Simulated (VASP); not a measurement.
Si48H18O, 67 atoms in the cell. The cell holds a slab with vacuum, 67 atoms: a = 10.862 Å, b = 10.862 Å, c = 23.428 Å, α = 90.00°, β = 90.00°, γ = 90.00°. 

| Property | Result |
| --- | --- |
| Program | VASP 6.6.1 |
| Task | single point |
| Functional | PBE |
| Dispersion | D3(BJ) |
| Potentials or basis | VASP PAW PBE potentials, release 64 (Si, H, O) |
| Cutoff | 520 eV |
| k mesh | 1 × 1 × 1 |
| Occupations | gaussian, width 0.03 eV |
| Spin | no spin polarisation |
| Dipole correction | no |
| Further INCAR settings | LREAL = Auto; ALGO = Normal; EDIFF = 1e-06; NBANDS = 147; NELMDL = -8 |

Potentials or basis: VASP PAW PBE potentials, release 64 (Si, H, O).

Launch:

```bash
$ cat potpaw_PBE.64/Si/POTCAR potpaw_PBE.64/H/POTCAR potpaw_PBE.64/O/POTCAR > POTCAR
$ mpirun -np 1 vasp_gam > vasp.out
```

Hardware: 1 thread of Oxide Virtual Turin-like Processor, on a shared host.

How long does it take, and how much memory?

Run time: 28 min on 1 thread of Oxide Virtual Turin-like Processor, on a shared host, peak memory 2 GiB. Counts: scf iterations 32, k points 1.
